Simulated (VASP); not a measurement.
Runs of VASP 6.6.1 on KF. It takes space group P6_3/mmc (No. 194, hexagonal). The conventional cell has a = 4.485 Å, b = 4.485 Å, c = 5.272 Å, α = 90.00°, β = 90.00°, γ = 120.00°. Within 3.4 Å of K (site symmetry -6m2) lie 5 F at 2.59 to 2.64 Å. Within 3.4 Å of F (site symmetry -6m2) lie 5 K at 2.59 to 2.64 Å. 

| level | smearing | gap on the mesh (eV) | pressure (GPa) |
| --- | --- | --- | --- |
| r2SCAN | gaussian 0.01 eV | 5.95 | 0.0 |
| r2SCAN | methfessel-paxton 0.001 eV | 5.95 | 0.0 |
| PBEsol | gaussian 0.01 eV | 5.41 | (a) |
| r2SCAN | fermi-dirac 0.5 eV | 5.95 | 0.0 |
| r2SCAN | methfessel-paxton 0.2 eV | 5.98 | -0.1 |

Alike in all rows: task single point; potentials or basis VASP PAW PBE potentials, release 64 (K_sv, F); no spin polarisation; cell as given; k mesh 6 × 6 × 4; cutoff (eV) 520.

**Question.** Fill in the values left out.

**Answer.** (a) -0.2.

Caveats: the PAW data sets were made with another functional, which shifts forces and pressure a little; so wide a smearing shifts energies and pressures (at least some runs).

A k mesh can miss the band edges.

Wall-clock times with 4 atoms in the input: PBEsol single point, 21 s; r2SCAN single point (4 runs), 61 to 96 s each. They ran on one MPI rank of Intel Xeon 6975P-C (Granite Rapids). Launch command: `mpirun -np 1 vasp_std > vasp.out`. Each time covers all that its run computed. The hosts were shared with other jobs.
